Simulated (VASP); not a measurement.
# NdAgO4 (F-43m) in VASP: a series of runs

NdAgO4 is run at these levels: PBE; tasks: single point, relaxation of cell and atoms.

Program: VASP 6.6.1. These are calculated values, not measurements. Logs are shortened: lines on timing, memory, paths and dates and some standing lists are left out, and cuts for length are marked.

## Step 1: The cell of the first run

Symmetry: F-43m, No. 216, cubic system. The conventional cell has a = 6.585 Å, b = 6.585 Å, c = 6.585 Å, α = 90.00°, β = 90.00°, γ = 90.00°. Nd (site symmetry -43m) has 12 O at 2.73 Å and 4 Ag at 2.85 Å within 3.6 Å. Ag (site symmetry -43m) has 12 O at 2.73 Å and 4 Nd at 2.85 Å within 3.6 Å. O (site symmetry 3m) has 6 O at 2.31 to 2.35 Å and 3 Nd at 2.73 Å and 3 Ag at 2.73 Å within 3.0 Å.

The cell was built from a structure type or drawn by symmetry, and may not be a known phase.

## Step 2: Single point, PBE

The input, INCAR:

```
ALGO = Normal ; EDIFF = 1E-6
ENCUT = 600 ; GGA = PE
GGA_COMPAT = False ; ISIF = 2
ISMEAR = 0 ; LASPH = True
LCHARG = False ; LMAXMIX = 6
LREAL = False ; LWAVE = False
NBANDS = 32 ; NELM = 200
PREC = Accurate ; SIGMA = 0.1
```

The input, KPOINTS:

```
k-points
0
Gamma
  10 10 10
```

The input, POSCAR:

```
NdAgO4
1.0
    0.0000000000      3.2925435877      3.2925435877
    3.2925435877      0.0000000000      3.2925435877
    3.2925435877      3.2925435877      0.0000000000
Nd Ag O
1 1 4
Direct
    0.2500000000      0.2500000000      0.2500000000
    0.0000000000      0.0000000000      0.0000000000
    0.6238784596      0.6238784596      0.6238784596
    0.6238784596      0.6238784596      0.1283646211
    0.6238784596      0.1283646211      0.6238784596
    0.1283646211      0.6238784596      0.6238784596
```

Potentials or basis: VASP PAW PBE potentials, release 64 (Nd_3, Ag, O), 4f in core.

Run with:

```sh
$ cat potpaw_PBE.64/Nd_3/POTCAR potpaw_PBE.64/Ag/POTCAR potpaw_PBE.64/O/POTCAR > POTCAR
$ mpirun -np 1 vasp_std > vasp.out
```

OUTCAR:

```text
EDIFF = 1E-6
   ENCUT = 600
   GGA = PE
   ISIF = 2
   ISMEAR = 0
   LASPH = True
   LREAL = False
   NELM = 200
   PREC = Accurate

 ion  position               nearest neighbor table
   1  0.250  0.250  0.250-   4 2.73   5 2.73   6 2.73   3 2.73   3 2.73   3 2.73   5 2.73   4 2.73
                             6 2.73   6 2.73   4 2.73   5 2.73   2 2.85   2 2.85   2 2.85   2 2.85
   2  0.000  0.000  0.000-   4 2.73   5 2.73   4 2.73   6 2.73   5 2.73   6 2.73   3 2.73   3 2.73
                             3 2.73   4 2.73   5 2.73   6 2.73   1 2.85   1 2.85   1 2.85   1 2.85
   3  0.624  0.624  0.624-   1 2.73   1 2.73   1 2.73   2 2.73   2 2.73   2 2.73
   4  0.624  0.624  0.128-   1 2.73   1 2.73   1 2.73   2 2.73   2 2.73   2 2.73
   5  0.624  0.128  0.624-   1 2.73   1 2.73   1 2.73   2 2.73   2 2.73   2 2.73
   6  0.128  0.624  0.624-   1 2.73   1 2.73   1 2.73   2 2.73   2 2.73   2 2.73

  LATTYP: Found a face centered cubic cell.
 ALAT       =     6.5850871754

  Lattice vectors:

 A1 = (   0.0000000000,   3.2925435877,   3.2925435877)
 A2 = (   3.2925435877,   0.0000000000,   3.2925435877)
 A3 = (   3.2925435877,   3.2925435877,   0.0000000000)

Analysis of symmetry for initial positions (statically):
=====================================================================
 Subroutine PRICEL returns:
 Original cell was already a primitive cell.

 Routine SETGRP: Setting up the symmetry group for a
 face centered cubic supercell.

 Subroutine GETGRP returns: Found 24 space group operations
 (whereof 24 operations were pure point group operations)
 out of a pool of 48 trial point group operations.

The static configuration has the point symmetry T_d .

Analysis of symmetry for dynamics (positions and initial velocities):
=====================================================================
 Subroutine PRICEL returns:
 Original cell was already a primitive cell.

 Routine SETGRP: Setting up the symmetry group for a
 face centered cubic supercell.

 Subroutine GETGRP returns: Found 24 space group operations
 (whereof 24 operations were pure point group operations)
 out of a pool of 48 trial point group operations.

The dynamic configuration has the point symmetry T_d .

 Subroutine INISYM returns: Found 24 space group operations
 (whereof 24 operations are pure point group operations),
 and found     1 'primitive' translations

----------------------------------------------------------------------------------------

[... 104 lines left out ...]
   IBRION =     -1    ionic relax: 0-MD 1-quasi-New 2-CG
   NFREE  =      0    steps in history (QN), initial steepest desc. (CG)
   ISIF   =      2    stress and relaxation
   ISYM   =      2    0-nonsym 1-usesym 2-fastsym
   POTIM  = 0.5000    time-step for ionic-motion
   TEBEG  =    0.0;   TEEND  =   0.0 temperature during run
   PSTRESS=    0.0 pullay stress
   NELECT =      46.0000    total number of electrons
   NUPDOWN=      -1.0000    fix difference up-down
   EMIN   =  10.00;   EMAX   =-10.00  energy-range for DOS
   EFERMI =   0.00;   METHOD = LEGACY
   ISMEAR =     0;   SIGMA  =   0.10  broadening in eV -4-tet -1-fermi 0-gaus
   EFERMI_NEDOS =   21; number of points for ismear=-14 and -15
   IALGO  =     38    algorithm
   IMIX   =      4    mixing-type and parameters
     AMIX     =   0.40;   BMIX     =  1.00
     AMIX_MAG =   1.60;   BMIX_MAG =  1.00
  volume/ion in A,a.u.               =      11.90        80.29
  Fermi-wavevector in a.u.,A,eV,Ry     =   1.414010  2.672092 27.203831  1.999425
  Thomas-Fermi vector in A             =   2.535597
   LORBIT       =      0    0 simple, 1 ext, 2 COOP (PROOUT), +10 PAW based schemes
   GGA     = PE    functional components
   LHFCALC =     F    Hartree Fock is set to
   AEXX    =    0.0000 exact exchange contribution
   IVDW    =     0    specifies the selected vdW correction
   LEPSILON=     F    determine dielectric tensor
   LRPA    =     F    only Hartree local field effects (RPA)
 non-spin polarized calculation
 Gauss-broadening in eV      SIGMA  =   0.10
  energy-cutoff  :      600.00
  volume of cell :       71.39
 maximum number of plane-waves:      2421
 NGX is ok and might be reduce to    40
   NGX = 19   NGY = 19   NGZ = 19

 number of electron      46.0000004 magnetization

 Free energy of the ion-electron system (eV)
  ---------------------------------------------------
  ext. energy  EPLUGINS =         0.00000000
  ---------------------------------------------------
  free energy    TOTEN  =       -28.11878151 eV

  energy without entropy =      -28.10866822  energy(sigma->0) =      -28.11372487

 E-fermi :   4.9064     XC(G=0): -11.8243

 val. band max:        4.8986092296   @ k =  -0.3000   0.3000   0.0000
 cond. band min:       4.9129589289   @ k =  -0.4000   0.3000   0.0000
 fundamental gap:      0.0143496992
 Fermi energy:         4.9064378040

 k-point     1 :       0.0000    0.0000    0.0000
  band No.  band energies     occupation
      1     -32.6238      2.00000
      2     -14.1027      2.00000
      3     -13.7723      2.00000
      4     -13.7723      2.00000
      5     -13.7723      2.00000
      6     -11.3125      2.00000
[... 829 lines left out ...]
     31      10.9372      0.00000
     32      14.2658      0.00000

 [... further k-points ...]

------------------------ aborting loop because EDIFF is reached ----------------------------------------

  FORCE on cell =-STRESS in cart. coord.  units (eV):
  Direction    XX          YY          ZZ          XY          YZ          ZX
  --------------------------------------------------------------------------------------
  -------------------------------------------------------------------------------------
  Total       -0.0972218     -0.0972218     -0.0972218      0.0000000      0.0000000      0.0000000
  in kB       -2.1819748     -2.1819748     -2.1819748      0.0000000      0.0000000      0.0000000
  external PRESSURE =      -2.1819748 kB  Pullay stress =       0.0000000 kB

 VOLUME and BASIS-vectors are now :
 -----------------------------------------------------------------------------
  energy-cutoff  :      600.00
  volume of cell :       71.39
      direct lattice vectors                 reciprocal lattice vectors
     0.000000000  3.292543588  3.292543588    -0.151858278  0.151858278  0.151858278
     3.292543588  0.000000000  3.292543588     0.151858278 -0.151858278  0.151858278
     3.292543588  3.292543588  0.000000000     0.151858278  0.151858278 -0.151858278

 POSITION                                       TOTAL-FORCE (eV/Angst)
 -----------------------------------------------------------------------------------
      1.64627      1.64627      1.64627         0.000000     -0.000000      0.000000
      0.00000      0.00000      0.00000         0.000000     -0.000000      0.000000
      4.10829      4.10829      4.10829        -0.000668     -0.000668     -0.000668
      2.47679      2.47679      4.10829         0.000668      0.000668     -0.000668
      2.47679      4.10829      2.47679         0.000668     -0.000668      0.000668
      4.10829      2.47679      2.47679        -0.000668      0.000668      0.000668
 -----------------------------------------------------------------------------------
    total drift:                                0.000001      0.000001      0.000001

  FREE ENERGIE OF THE ION-ELECTRON SYSTEM (eV)
  ---------------------------------------------------
  free  energy   TOTEN  =       -28.1187815146 eV

  energy  without entropy=      -28.1086682250  energy(sigma->0) =      -28.11372487
```

OSZICAR:

```text
N       E                     dE             d eps       ncg     rms          rms(c)
DAV:   1     0.366103634730E+03    0.36610E+03   -0.26383E+04  3008   0.159E+03
DAV:   2    -0.795290148634E+01   -0.37406E+03   -0.35155E+03  3552   0.370E+02
DAV:   3    -0.309333466582E+02   -0.22980E+02   -0.22196E+02  3816   0.928E+01
DAV:   4    -0.317360619540E+02   -0.80272E+00   -0.80089E+00  4304   0.127E+01
DAV:   5    -0.317426212748E+02   -0.65593E-02   -0.65590E-02  3536   0.114E+00    0.169E+01
DAV:   6    -0.327600255253E+02   -0.10174E+01   -0.92420E+01  3416   0.697E+01    0.228E+01
DAV:   7    -0.288283232333E+02    0.39317E+01   -0.11912E+01  3016   0.206E+01    0.797E+00
DAV:   8    -0.281745744228E+02    0.65375E+00   -0.18270E+00  3120   0.113E+01    0.279E+00
DAV:   9    -0.281182016269E+02    0.56373E-01   -0.30489E-01  3912   0.452E+00    0.880E-01
DAV:  10    -0.281188922441E+02   -0.69062E-03   -0.42938E-02  3960   0.126E+00    0.221E-01
DAV:  11    -0.281187101851E+02    0.18206E-03   -0.19970E-03  3800   0.334E-01    0.112E-01
DAV:  12    -0.281188035876E+02   -0.93402E-04   -0.56236E-04  4128   0.138E-01    0.476E-02
DAV:  13    -0.281187828761E+02    0.20711E-04   -0.51717E-05  3424   0.439E-02    0.112E-02
DAV:  14    -0.281187814631E+02    0.14131E-05   -0.82374E-06  3432   0.205E-02    0.267E-03
DAV:  15    -0.281187815146E+02   -0.51491E-07   -0.65895E-07  1760   0.532E-03
   1 F= -.28118782E+02 E0= -.28113725E+02  d E =-.101133E-01
```

It took 86 s on 1 thread of Intel Xeon 6975P-C (Granite Rapids), shared host; peak memory 0.33 GiB.

What came out:

```
Free energy            : -28.1188 eV
Pressure               : -0.2 GPa
Band gap on the k mesh : zero (bands 23 and 24 overlap by 0.34 eV)
```

Caveat: spin-orbit coupling is left out, which moves the levels of the heavy elements; the 4f electrons are frozen in the core, so they carry no moment and show no levels; the run has no spin polarisation. With open d or f shells a metallic result of PBE can be an artefact of self-interaction; +U or a hybrid may open a gap.

## Step 3: Single point, PBE

The input, INCAR:

```
SYSTEM = NdAgO4
PREC = Accurate
ENCUT = 600
EDIFF = 1E-6
ISMEAR = 0
SIGMA = 0.1
LREAL = .FALSE.
LASPH = .TRUE.
NELM = 200
ALGO = Normal
ISIF = 2
LWAVE = .FALSE.
LCHARG = .TRUE.
GGA = PE
LELF = .TRUE.
LVHAR = .TRUE.
NBANDS = 32
GGA_COMPAT = .FALSE.
LMAXMIX = 6
```

The input, KPOINTS:

```
Automatic mesh
0
G
  10 10 10
  0 0 0
```

POSCAR is that of step 2.

Potentials or basis: VASP PAW PBE potentials, release 64 (Nd_3, Ag, O), 4f in core.

Run with:

```sh
$ cat potpaw_PBE.64/Nd_3/POTCAR potpaw_PBE.64/Ag/POTCAR potpaw_PBE.64/O/POTCAR > POTCAR
$ mpirun -np 1 vasp_std > vasp.out
```

Run time: 98 s. Hardware: 1 thread of Intel Xeon 6975P-C (Granite Rapids), shared host; peak memory 0.32 GiB.

Results (log left out):

| Property | Result |
| --- | --- |
| Free energy | -28.1188 eV |
| Pressure | -0.2 GPa |
| Band gap on the k mesh | zero (bands 23 and 24 overlap by 0.34 eV) |

Levels at points of the mesh, in eV from the Fermi level:
```
           k point  band 20  band 21  band 22  band 23  band 24  band 25  band 26  band 27
(0.00, 0.00, 0.00)    -0.10    -0.10    -0.10     0.33     0.72     0.72     0.72     4.37
(0.50, 0.00, 0.00)    -1.78    -1.52    -1.52    -0.07     0.64     0.64     1.19     4.55
(0.50, 0.50, 0.00)    -2.42    -1.85    -1.85    -1.19     0.50     0.50     2.32     3.89
```

Caveat: spin-orbit coupling is left out, which moves the levels of the heavy elements; the 4f electrons are frozen in the core, so they carry no moment and show no levels; the run has no spin polarisation. Spin polarisation is off, so any magnetic state and its effect on volume and gap are missing.

## Step 4: Relaxation of cell and atoms, PBE

This run uses another cell than the first one, of 11.92 Å³/atom.

The input, INCAR:

```
SYSTEM = NdAgO4
ALGO     = Normal         ! electronic algorithm
EDIFF    = 1E-7           ! SCF threshold, eV
EDIFFG   = -0.01          ! ionic threshold
ENCUT    = 600            ! plane-wave cutoff, eV
GGA      = PE             ! functional
GGA_COMPAT= .FALSE.      
IBRION   = 2              ! ionic algorithm
ISIF     = 3              ! what is computed and relaxed
ISMEAR   = 0              ! smearing method
LASPH    = .TRUE.         ! aspherical terms in the spheres
LCHARG   = .FALSE.        ! write CHGCAR
LMAXMIX  = 6              ! l up to which the mixer works
LREAL    = .FALSE.        ! projectors in reciprocal space
LWAVE    = .FALSE.        ! write WAVECAR
NELM     = 200            ! most SCF steps
NELMIN   = 4            
NSW      = 100            ! ionic steps
PREC     = Accurate       ! precision mode
SIGMA    = 0.1            ! smearing width, eV
```

The input, KPOINTS:

```
k-points
0
G
  10 10 10
  0 0 0
```

The input, POSCAR:

```
NdAgO4
1.0
    0.0000000000      3.2947939652      3.2947939652
    3.2947939652      0.0000000000      3.2947939652
    3.2947939652      3.2947939652      0.0000000000
Nd Ag O
1 1 4
Direct
    0.2500000000      0.2500000000      0.2500000000
    0.0000000000      0.0000000000      0.0000000000
    0.6238452037      0.6238452037      0.6238452037
    0.6238452037      0.6238452037      0.1284643888
    0.6238452037      0.1284643888      0.6238452037
    0.1284643888      0.6238452037      0.6238452037
```

Run with:

```sh
$ cat potpaw_PBE.64/Nd_3/POTCAR potpaw_PBE.64/Ag/POTCAR potpaw_PBE.64/O/POTCAR > POTCAR
$ mpirun -np 1 vasp_std > vasp.out
```

Wall time 3.1 min (1 thread of Intel Xeon 6975P-C (Granite Rapids), shared host); peak memory 0.33 GiB.

The run converged. Its results:

```yaml
Free_energy: -28.1192 eV
Relaxed_volume: 11.88 Å³/atom
Relaxed_cell: a = 4.653 Å, b = 4.653 Å, c = 4.653 Å, α = 60.00°, β = 60.00°, γ = 60.00°
Space_group_after_relaxing_to_0.1_Å: F-43m (No. 216)
Energy_gained_by_relaxing: 0.1 meV/atom
Ionic_steps: 3
Pressure_after_relaxing: 0.0 GPa
Largest_force_after_relaxing: 0.005 eV/Å
Band_gap_on_the_k_mesh: zero (bands 23 and 24 overlap by 0.35 eV)
```

Forces on the atoms (eV/Å):
```
Nd   0.000  0.000  0.000
Ag   0.000  0.000  0.000
O    0.003  0.003  0.003
O   -0.003 -0.003  0.003
O   -0.003  0.003 -0.003
O    0.003 -0.003 -0.003
```

The path:
| step | energy change (eV) | largest force (eV/Å) | pressure (GPa) | volume (Å³) |
| --- | --- | --- | --- | --- |
| 1 | 0.0000 | 0.0031 | -0.48 | 71.53 |
| 2 | -0.0004 | 0.0056 | 0.17 | 71.16 |
| 3 | -0.0004 | 0.0050 | 0.00 | 71.25 |

Final structure:
```
CELL_PARAMETERS angstrom
0.00000 3.29047 3.29047
3.29047 0.00000 3.29047
3.29047 3.29047 0.00000
ATOMIC_POSITIONS crystal
Nd 0.25000 0.25000 0.25000
Ag 0.00000 0.00000 0.00000
O 0.62386 0.62386 0.62386
O 0.62386 0.62386 0.12843
O 0.62386 0.12843 0.62386
O 0.12843 0.62386 0.62386
```

Levels at points of the mesh, in eV from the Fermi level:
| k point | band 20 | band 21 | band 22 | band 23 | band 24 | band 25 | band 26 | band 27 |
| --- | --- | --- | --- | --- | --- | --- | --- | --- |
| (0.00, 0.00, 0.00) | -0.10 | -0.10 | -0.10 | 0.34 | 0.72 | 0.72 | 0.72 | 4.38 |
| (0.50, 0.00, 0.00) | -1.78 | -1.53 | -1.53 | -0.07 | 0.64 | 0.64 | 1.19 | 4.56 |
| (0.50, 0.50, 0.00) | -2.42 | -1.85 | -1.85 | -1.19 | 0.50 | 0.50 | 2.33 | 3.89 |

Caveat: spin-orbit coupling is left out, which moves the levels of the heavy elements; the 4f electrons are frozen in the core, so they carry no moment and show no levels; the run has no spin polarisation. Spin polarisation is off, so any magnetic state and its effect on volume and gap are missing.
